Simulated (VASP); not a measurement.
# HC20 in VASP: further runs

HC20 is run at these levels: LDA; tasks: single point.

Program: VASP 6.6.1. These are calculated values, not measurements. Logs are shortened: lines on timing, memory, paths and dates and some standing lists are left out, and cuts for length are marked.

## Step 1: The cell of the first run

The cell holds a slab with vacuum, 42 atoms: a = 7.202 Å, b = 8.468 Å, c = 22.792 Å, α = 90.00°, β = 90.00°, γ = 113.08°.

## Step 2: Single point, LDA

INCAR

```
SYSTEM = HC20
  PREC = Accurate
  ENCUT = 520
  EDIFF = 1E-6
  ISMEAR = 0
  SIGMA = 0.05
  LREAL = Auto
  LASPH = .TRUE.
  NELM = 80
  ALGO = Normal
  ISIF = 2
  LWAVE = .FALSE.
  LCHARG = .FALSE.
  LDIPOL = .TRUE.
  IDIPOL = 3
  DIPOL = 0.5 0.5 0.289
  GGA = CA
  NBANDS = 108
  LUSENCCL = .FALSE.
```

KPOINTS

```
regular mesh
0
G
  4 4 1
  0 0 0
```

POSCAR

```
HC20
1.0
    7.2015518731      0.0000000000      0.0000000000
   -3.3194130427      7.7907812636      0.0000000000
    0.0000000000      0.0000000000     22.7916832250
C H
40 2
Direct
    0.2501129010      0.1667043003      0.1755026147
    0.2501129010      0.6667043003      0.1755026147
    0.7501129009      0.1667043003      0.1755026147
    0.7501129009      0.6667043003      0.1755026147
    0.2498870990      0.3332956997      0.1755026147
    0.2498870990      0.8332956997      0.1755026147
    0.7498870990      0.3332956997      0.1755026147
    0.7498870990      0.8332956997      0.1755026147
    0.2501129010      0.4167043003      0.2291325538
    0.2501129010      0.9167043003      0.2291325538
    0.7501129009      0.4167043003      0.2291325538
    0.7501129009      0.9167043003      0.2291325538
    0.2498870990      0.0832956997      0.2291325538
    0.2498870991      0.5832956997      0.2291325538
    0.7498870990      0.0832956997      0.2291325538
    0.7498870990      0.5832956997      0.2291325538
    0.2500458055      0.1676520614      0.2827258575
    0.2500458055      0.6676520614      0.2827258575
    0.7500458055      0.1676520614      0.2827258575
    0.7500458055      0.6676520614      0.2827258575
    0.2499541945      0.3323479386      0.2827258575
    0.2499541945      0.8323479386      0.2827258575
    0.7499541945      0.3323479386      0.2827258575
    0.7499541945      0.8323479386      0.2827258575
    0.2500622594      0.4183368654      0.3365410697
    0.2500622594      0.9183368654      0.3365410697
    0.7500622594      0.4183368654      0.3365410697
    0.7500622594      0.9183368654      0.3365410697
    0.2499377406      0.0816631346      0.3365410697
    0.2499377406      0.5816631346      0.3365410697
    0.7499377406      0.0816631346      0.3365410697
    0.7499377406      0.5816631346      0.3365410697
    0.2501903787      0.1771682769      0.3857408485
    0.2501903787      0.6771682769      0.3857408485
    0.7501903787      0.1771682769      0.3857408485
    0.7501903787      0.6771682769      0.3857408485
    0.2498096213      0.3228317231      0.3857408485
    0.2498096213      0.8228317231      0.3857408485
    0.7498096213      0.3228317231      0.3857408485
    0.7498096213      0.8228317231      0.3857408485
    0.9998096213      0.2685715476      0.4335653110
    0.9998096213      0.3770918985      0.4335653110
```

Potentials or basis: VASP PAW LDA potentials, release 64 (C, H).

On the command line:

```sh
$ cat potpaw_LDA.64/C/POTCAR potpaw_LDA.64/H/POTCAR > POTCAR
$ mpirun -np 1 vasp_std > vasp.out
```

OUTCAR:

```text
SYSTEM = HC20
   PREC = Accurate
   ENCUT = 520
   EDIFF = 1E-6
   ISMEAR = 0
   LREAL = Auto
   LASPH = .TRUE.
   NELM = 80
   ISIF = 2
   GGA = CA

 ion  position               nearest neighbor table
   1  0.250  0.167  0.176-   5 1.41  13 1.41
   2  0.250  0.667  0.176-   6 1.41  14 1.41
   3  0.750  0.167  0.176-   7 1.41  15 1.41
   4  0.750  0.667  0.176-   8 1.41  16 1.41
   5  0.250  0.333  0.176-   1 1.41   9 1.41
   6  0.250  0.833  0.176-   2 1.41  10 1.41
   7  0.750  0.333  0.176-   3 1.41  11 1.41
   8  0.750  0.833  0.176-   4 1.41  12 1.41
   9  0.250  0.417  0.229-  14 1.41   5 1.41  21 1.41
  10  0.250  0.917  0.229-  13 1.41   6 1.41  22 1.41
  11  0.750  0.417  0.229-  16 1.41   7 1.41  23 1.41
  12  0.750  0.917  0.229-  15 1.41   8 1.41  24 1.41
  13  0.250  0.083  0.229-  10 1.41   1 1.41  17 1.41
  14  0.250  0.583  0.229-   9 1.41   2 1.41  18 1.41
[... 16 lines left out ...]
  31  0.750  0.082  0.337-  35 1.38  28 1.38  19 1.43
  32  0.750  0.582  0.337-  36 1.38  27 1.38  20 1.43
  33  0.250  0.177  0.386-  37 1.23  29 1.38
  34  0.250  0.677  0.386-  38 1.23  30 1.38
  35  0.750  0.177  0.386-  39 1.23  31 1.38
  36  0.750  0.677  0.386-  40 1.23  32 1.38
  37  0.250  0.323  0.386-  33 1.23  25 1.38
  38  0.250  0.823  0.386-  34 1.23  26 1.38
  39  0.750  0.323  0.386-  35 1.23  27 1.38
  40  0.750  0.823  0.386-  36 1.23  28 1.38
  41  1.000  0.269  0.434-
  42  1.000  0.377  0.434-

  LATTYP: Found a simple monoclinic cell.
 ALAT       =     7.2015518731
 B/A-ratio  =     3.1648294182
 C/A-ratio  =     1.1759212235
 COS(beta)  =    -0.3919737412

  Lattice vectors:

 A1 = (   7.2015518731,   0.0000000000,   0.0000000000)
 A2 = (   0.0000000000,   0.0000000000, -22.7916832250)
 A3 = (  -3.3194130427,   7.7907812636,   0.0000000000)

Analysis of symmetry for initial positions (statically):
=====================================================================
 Subroutine PRICEL returns:
 Original cell was already a primitive cell.

 Routine SETGRP: Setting up the symmetry group for a
 simple monoclinic supercell.

 Subroutine GETGRP returns: Found  1 space group operations
 (whereof  1 operations were pure point group operations)
 out of a pool of  4 trial point group operations.

The static configuration has the point symmetry C_1 .

Analysis of symmetry for dynamics (positions and initial velocities):
=====================================================================
 Subroutine PRICEL returns:
 Original cell was already a primitive cell.

 Routine SETGRP: Setting up the symmetry group for a
 simple monoclinic supercell.

 Subroutine GETGRP returns: Found  1 space group operations
 (whereof  1 operations were pure point group operations)
 out of a pool of  4 trial point group operations.

The dynamic configuration has the point symmetry C_1 .

 Subroutine INISYM returns: Found  1 space group operations
 (whereof  1 operations are pure point group operations),
 and found     1 'primitive' translations

----------------------------------------------------------------------------------------

                                     Primitive cell

  volume of cell :    1278.7437

  direct lattice vectors                    reciprocal lattice vectors
     7.201551873  0.000000000  0.000000000     0.138858960  0.059163545 -0.000000000
    -3.319413043  7.790781264  0.000000000     0.000000000  0.128356832  0.000000000
     0.000000000  0.000000000 22.791683225     0.000000000 -0.000000000  0.043875654

  length of vectors
     7.201551873  8.468457690 22.791683225     0.150937523  0.128356832  0.043875654

  position of ions in fractional coordinates (direct lattice)
     0.250112901  0.166704300  0.175502615
     0.250112901  0.666704300  0.175502615
     0.750112901  0.166704300  0.175502615
     0.750112901  0.666704300  0.175502615
     0.249887099  0.333295700  0.175502615
     0.249887099  0.833295700  0.175502615
[... 34 lines left out ...]
     0.999809621  0.268571548  0.433565311
     0.999809621  0.377091898  0.433565311

  ion indices of the primitive-cell ions
   primitive index   ion index
                 1           1
                 2           2
                 3           3
                 4           4
                 5           5
                 6           6
[... 34 lines left out ...]
                41          41
                42          42

----------------------------------------------------------------------------------------

 KPOINTS: regular mesh

Automatic generation of k-mesh.
 Grid dimensions read from file:
 generate k-points for:    4    4    1

 Generating k-lattice:

  Cartesian coordinates                     Fractional coordinates (reciprocal lattice)
     0.034714740  0.014790886 -0.000000000     0.250000000 -0.000000000  0.000000000
     0.000000000  0.032089208  0.000000000     0.000000000  0.250000000  0.000000000
     0.000000000 -0.000000000  0.043875654     0.000000000  0.000000000  1.000000000

  Length of vectors
     0.037734381  0.032089208  0.043875654

  Shift w.r.t. Gamma in fractional coordinates (k-lattice)
     0.000000000  0.000000000  0.000000000

 Subroutine IBZKPT returns following result:
 ===========================================

 Found     10 irreducible k-points:

 Following reciprocal coordinates:
            Coordinates               Weight
  0.000000  0.000000  0.000000      1.000000
  0.250000  0.000000  0.000000      2.000000
  0.500000  0.000000  0.000000      1.000000
  0.000000  0.250000  0.000000      2.000000
  0.250000  0.250000  0.000000      2.000000
  0.500000  0.250000  0.000000      2.000000
 -0.250000  0.250000  0.000000      2.000000
  0.000000  0.500000  0.000000      1.000000
  0.250000  0.500000  0.000000      2.000000
  0.500000  0.500000  0.000000      1.000000
   k-points           NKPTS =     10   k-points in BZ     NKDIM =     10   number of bands    NBANDS=    108
   number of dos      NEDOS =    301   number of ions     NIONS =     42
   total plane-waves  NPLWV = 622080
   dimension x,y,z NGX =    54 NGY =   64 NGZ =  180
   dimension x,y,z NGXF=   108 NGYF=  128 NGZF=  360
   ions per type =              40   2
   NGX,Y,Z   is equivalent  to a cutoff of  12.47, 12.56, 13.13 a.u.
   NGXF,Y,Z  is equivalent  to a cutoff of  24.93, 25.13, 26.26 a.u.
 SYSTEM =  HC20
   PREC   = accura    normal or accurate (medium, high low for compatibility)
   ISTART =      0    job   : 0-new  1-cont  2-samecut
   ICHARG =      2    charge: 1-file 2-atom 10-const
   ISPIN  =      1    spin polarized calculation?
   LNONCOLLINEAR =      F non collinear calculations
   LSORBIT =      F    spin-orbit coupling
   LASPH  =      T    aspherical Exc in radial PAW
   ENCUT  =  520.0 eV  38.22 Ry    6.18 a.u.  13.39 15.75 42.38*2*pi/ulx,y,z
   NELM   =     80;   NELMIN=  2; NELMDL= -5     # of ELM steps
   EDIFF  = 0.1E-05   stopping-criterion for ELM
   LREAL  =      T    real-space projection
   EDIFFG = 0.1E-04   stopping-criterion for IOM
   NSW    =      0    number of steps for IOM
[... 5 lines left out ...]
   TEBEG  =    0.0;   TEEND  =   0.0 temperature during run
   PSTRESS=    0.0 pullay stress
   NELECT =     162.0000    total number of electrons
   NUPDOWN=      -1.0000    fix difference up-down
   EMIN   =  10.00;   EMAX   =-10.00  energy-range for DOS
   EFERMI =   0.00;   METHOD = LEGACY
   ISMEAR =     0;   SIGMA  =   0.05  broadening in eV -4-tet -1-fermi 0-gaus
   EFERMI_NEDOS =   21; number of points for ismear=-14 and -15
   IALGO  =     38    algorithm
   IMIX   =      4    mixing-type and parameters
     AMIX     =   0.40;   BMIX     =  1.00
     AMIX_MAG =   1.60;   BMIX_MAG =  1.00
  volume/ion in A,a.u.               =      30.45       205.46
  Fermi-wavevector in a.u.,A,eV,Ry     =   0.822215  1.553761  9.198046  0.676037
  Thomas-Fermi vector in A             =   1.933511
   LORBIT       =      0    0 simple, 1 ext, 2 COOP (PROOUT), +10 PAW based schemes
   GGA     = CA    functional components
   LHFCALC =     F    Hartree Fock is set to
   AEXX    =    0.0000 exact exchange contribution
   IVDW    =     0    specifies the selected vdW correction
   LEPSILON=     F    determine dielectric tensor
   LRPA    =     F    only Hartree local field effects (RPA)
 non-spin polarized calculation
 Gauss-broadening in eV      SIGMA  =   0.05
  energy-cutoff  :      520.00
  volume of cell :     1278.74
 maximum number of plane-waves:     34461
 NGX is ok and might be reduce to    54

 dipolmoment           0.000000      0.000000      0.193608 electrons x Angstroem

 number of electron     162.0000011 magnetization

 dipolmoment           0.000000      0.000000     -0.310269 electrons x Angstroem

 Free energy of the ion-electron system (eV)
  ---------------------------------------------------
  ext. energy  EPLUGINS =         0.00000000
  ---------------------------------------------------
  free energy    TOTEN  =      -368.54529647 eV

  energy without entropy =     -368.53256708  energy(sigma->0) =     -368.53893178

 E-fermi :  -3.3245     XC(G=0):  -3.7662

 val. band max:       -3.3327002282   @ k =   0.0000   0.0000   0.0000
 cond. band min:      -3.3118024820   @ k =  -0.2500   0.2500   0.0000
 fundamental gap:      0.0208977463
 Fermi energy:        -3.3244824300

 k-point     1 :       0.0000    0.0000    0.0000
  band No.  band energies     occupation
      1     -22.0976      2.00000
      2     -21.7654      2.00000
      3     -20.7161      2.00000
      4     -20.5618      2.00000
      5     -20.4272      2.00000
      6     -20.2762      2.00000
[... 85 lines left out ...]
     92      -1.3302      0.00000
     93      -1.0407      0.00000

 k-point     2 :       0.2500    0.0000    0.0000
  band No.  band energies     occupation
      1     -22.0522      2.00000
      2     -21.8168      2.00000
      3     -20.7185      2.00000
      4     -20.6094      2.00000
      5     -20.3791      2.00000
      6     -20.2693      2.00000
[... 757 lines left out ...]
     92      -0.5889      0.00000
     93      -0.3438      0.00000

 k-point    10 :       0.5000    0.5000    0.0000
  band No.  band energies     occupation
      1     -21.6691      2.00000
      2     -21.6435      2.00000
      3     -21.5054      2.00000
      4     -21.4823      2.00000
      5     -19.8550      2.00000
      6     -19.8135      2.00000
[... 85 lines left out ...]
     92      -0.4363      0.00000
     93      -0.3952      0.00000
 [bands above 93 left out]

------------------------ aborting loop because EDIFF is reached ----------------------------------------

 vacuum level on the upper side and lower side of the slab       (xc-potential included)        -0.609         0.369

  FORCE on cell =-STRESS in cart. coord.  units (eV):
  Direction    XX          YY          ZZ          XY          YZ          ZX
  --------------------------------------------------------------------------------------
  -------------------------------------------------------------------------------------
  Total        1.7539863     -5.8090197     -7.4893700      2.2435115      0.9277067      1.5733186
  in kB        2.1976234     -7.2782995     -9.3836622      2.8109647      1.1623522      1.9712593
  external PRESSURE =      -4.8214461 kB  Pullay stress =       0.0000000 kB

 VOLUME and BASIS-vectors are now :
 -----------------------------------------------------------------------------
  energy-cutoff  :      520.00
  volume of cell :     1278.74
      direct lattice vectors                 reciprocal lattice vectors
     7.201551873  0.000000000  0.000000000     0.138858960  0.059163545 -0.000000000
    -3.319413043  7.790781264  0.000000000     0.000000000  0.128356832  0.000000000
     0.000000000  0.000000000 22.791683225     0.000000000 -0.000000000  0.043875654

 POSITION                                       TOTAL-FORCE (eV/Angst)
 -----------------------------------------------------------------------------------
      1.24784      1.29876      4.00000        -2.628409      6.320638      1.116173
     -0.41187      5.19415      4.00000        -2.744339      6.274137      1.143620
      4.84862      1.29876      4.00000        -2.694173      6.280784      1.086071
      3.18891      5.19415      4.00000        -2.664497      6.285425      1.129988
      0.69323      2.59663      4.00000         2.603337     -6.322073      1.134056
     -0.96648      6.49202      4.00000         2.762341     -6.253664      1.115922
[... 34 lines left out ...]
      6.30868      2.09238      9.88168        -0.177997      3.177713      0.511324
      5.94846      2.93784      9.88168         1.847686     -2.027996      0.681922
 -----------------------------------------------------------------------------------
    total drift:                                0.000195     -0.000266     -0.043605

  FREE ENERGIE OF THE ION-ELECTRON SYSTEM (eV)
  ---------------------------------------------------
  free  energy   TOTEN  =      -368.5452964676 eV

  energy  without entropy=     -368.5325670829  energy(sigma->0) =     -368.53893178

 vacuum level on the upper side and lower side of the slab         2.249         3.246
```

It took 3.7 min on 1 × NVIDIA H100 80GB with 1 thread of AMD EPYC 7R13 (Zen 3), shared host; peak memory 2.2 GiB.

Results:

| Item | Value |
| --- | --- |
| Free energy | -368.5453 eV |
| Largest force | 6.943 eV/Å |
| Band gap on the k mesh | 0.02 eV (least direct gap 0.06 eV) |

Forces in eV/Å, atoms in the order of the input:
```
C   -2.628  6.321  1.116
C   -2.744  6.274  1.144
C   -2.694  6.281  1.086
C   -2.664  6.285  1.130
C    2.603 -6.322  1.134
C    2.762 -6.254  1.116
C    2.685 -6.287  1.076
C    2.662 -6.287  1.135
C   -0.127  0.384 -1.215
C   -0.182  0.375 -1.206
C   -0.142  0.380 -1.138
C   -0.181  0.376 -1.220
C    0.116 -0.365 -1.176
C    0.177 -0.384 -1.194
C    0.180 -0.359 -1.148
C    0.146 -0.397 -1.217
C   -0.007 -0.134 -0.079
C   -0.020 -0.017 -0.020
C    0.046  0.128 -0.118
C    0.013 -0.027  0.044
C    0.002  0.077  0.033
C   -0.018 -0.019  0.014
C    0.141 -0.055 -0.119
C   -0.009  0.030  0.052
C    0.018  0.051 -0.130
C    0.022  0.024  0.028
C   -0.011 -0.058  0.134
C   -0.025 -0.100  0.003
C    0.057  0.313 -0.051
C    0.082 -0.074 -0.008
C   -0.034  0.068  0.120
C   -0.077  0.024  0.010
C    0.420 -0.981  0.224
C    0.045 -0.275  0.170
C   -0.571 -1.192 -0.534
C    0.104 -0.250  0.067
C   -0.327  0.391  0.021
C   -0.140  0.212  0.034
C   -1.253  0.433 -0.576
C   -0.095  0.260  0.065
H   -0.178  3.178  0.511
H    1.848 -2.028  0.682
```

## Step 3: Single point, LDA

INCAR

```
SYSTEM = HC20
PREC = Accurate
ENCUT = 520
EDIFF = 1E-7
ISMEAR = 0
SIGMA = 0.05
LREAL = Auto
LASPH = .TRUE.
NELM = 80
ALGO = Normal
ISIF = 2
LWAVE = .FALSE.
LCHARG = .FALSE.
LDIPOL = .TRUE.
IDIPOL = 3
DIPOL = 0.5 0.5 0.290
GGA = CA
NBANDS = 108
LUSENCCL = .FALSE.
```

KPOINTS is that of step 2.

POSCAR, as its differences from that of step 2:

```diff
@@ -48,3 +48,3 @@
     0.7498096213      0.8228317231      0.3857408485
-    0.9998096213      0.2685715476      0.4335653110
-    0.9998096213      0.3770918985      0.4335653110
+    0.9998096213      0.2685715476      0.4616457293
+    0.9998096213      0.3770918985      0.4616457293
```

Potentials or basis: VASP PAW LDA potentials, release 64 (C, H).

On the command line:

```sh
$ cat potpaw_LDA.64/C/POTCAR potpaw_LDA.64/H/POTCAR > POTCAR
$ mpirun -np 1 vasp_std > vasp.out
```

Wall time 4.8 min (1 × NVIDIA H100 80GB with 1 thread of AMD EPYC 7R13 (Zen 3), shared host); peak memory 2.3 GiB.

It converged, with:

| Property | Result |
| --- | --- |
| Free energy | -369.1577 eV |
| Largest force | 6.932 eV/Å |
| Band gap on the k mesh | 0.01 eV |

Forces in eV/Å, atoms in the order of the input:
```
C   -2.649  6.299  1.109
C   -2.705  6.283  1.120
C   -2.669  6.283  1.105
C   -2.689  6.285  1.114
C    2.644 -6.306  1.120
C    2.711 -6.274  1.108
C    2.667 -6.287  1.103
C    2.685 -6.286  1.118
C   -0.155  0.404 -1.192
C   -0.178  0.400 -1.194
C   -0.156  0.399 -1.177
C   -0.176  0.396 -1.202
C    0.151 -0.393 -1.190
C    0.174 -0.400 -1.192
C    0.174 -0.388 -1.184
C    0.169 -0.402 -1.197
C    0.004 -0.052 -0.004
C   -0.004 -0.011  0.008
C    0.019  0.025 -0.022
C    0.004 -0.011  0.019
C   -0.006  0.008  0.015
C   -0.005 -0.002  0.020
C    0.043  0.002 -0.028
C   -0.006  0.011  0.025
C   -0.050  0.042  0.055
C   -0.006  0.039  0.017
C    0.002 -0.028  0.056
C   -0.018 -0.014 -0.006
C    0.014  0.078 -0.021
C    0.028 -0.033  0.004
C   -0.009  0.023  0.053
C   -0.023 -0.016  0.004
C    0.116 -0.245  0.097
C    0.046 -0.119  0.101
C   -0.243 -0.284 -0.259
C    0.070 -0.143  0.054
C    0.049  0.050 -0.040
C   -0.070  0.099  0.035
C   -0.388  0.046 -0.259
C   -0.063  0.149  0.063
H   -0.980  3.126  0.298
H    1.478 -2.754  0.345
```

Levels at points of the mesh, in eV from the valence-band top:
| k point | band 77 | band 78 | band 79 | band 80 | band 81 | band 82 | band 83 | band 84 | band 85 | band 86 |
| --- | --- | --- | --- | --- | --- | --- | --- | --- | --- | --- |
| (0.00, 0.00, 0.00) | -0.99 | -0.91 | -0.82 | -0.20 | -0.01 | 0.02 | 0.50 | 0.62 | 0.67 | 0.99 |
| (0.50, 0.00, 0.00) | -1.31 | -0.97 | -0.96 | -0.13 | -0.11 | 0.17 | 0.20 | 0.75 | 0.88 | 1.06 |
| (0.00, 0.50, 0.00) | -1.35 | -1.09 | -1.09 | -1.09 | -1.08 | 0.61 | 0.63 | 0.65 | 0.66 | 1.37 |
| (0.50, 0.50, 0.00) | -1.26 | -1.17 | -1.13 | -0.79 | -0.78 | 0.49 | 0.52 | 0.76 | 0.78 | 1.26 |
